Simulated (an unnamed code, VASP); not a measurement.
# C: VASP beside the unnamed code

```
C
1.0
    -2.49129    0.00000    0.00000
    -1.24565   -2.15752    0.00000
    -1.86834   -1.07869   10.25388
C
10
Direct
  0.29638 0.29638 0.87416
  0.37084 0.37084 0.72524
  0.00388 0.00388 0.12579
  0.49664 0.49664 0.47361
  0.92938 0.92938 0.27480
  0.57114 0.57114 0.32460
  0.60465 0.60465 0.92429
  0.06257 0.06257 0.67511
  0.36227 0.36227 0.07567
  0.13825 0.13825 0.52373
```

Alike in both runs: task single point; functional LDA; k mesh 10 × 10 × 3; occupations gaussian, width 0.05 eV; no spin polarisation.

|  | VASP | unnamed code |
| --- | --- | --- |
| version | VASP 6.6.1 | unnamed code |
| potentials or method | VASP PAW LDA potentials, release 64 (C_h) | scalar-relativistic, plane waves, PAW |
| plane-wave cutoff (eV) | 1300 | 420 |
| valence electrons in the cell | 40 | 40 |

```tsv
	VASP	unnamed code	unnamed code less VASP
gap on the k mesh at the Fermi level (eV)	1.99	2.00	+0.002
least direct gap on the mesh (eV)	4.67	4.67	-0.002
pressure (GPa)	1.6	0.7	-0.91
traceless stress, the component that is largest in VASP (GPa)	-24.99	-25.01	-0.020
rms of the force components (eV/Å)	1.150	1.153	+0.0027
```

LDA's correlation is that of Perdew and Zunger in VASP and of Perdew and Wang (1992) in the unnamed code. Atom by atom the forces differ by 0.004 eV/Å (rms over components).

Run times:

|  | VASP | unnamed code |
| --- | --- | --- |
| wall time | not given | 5.3 s |
| run on | 1 core | 2 threads |
| processor | Intel Xeon Platinum 8488C (Sapphire Rapids) | Intel Xeon Platinum 8259CL (Skylake/Cascade Lake) |
| launch command | `mpirun -np 1 vasp_std > vasp.out` | `dft run input.yaml --threads 2 --pin off --max-ram 5120MiB --backend cpu --events-out ev --progress --plain --runs-dir out` |

Each run was timed once on a shared host, so it is rough. A run may also have computed things that aren't shown. The unnamed code was a development build.
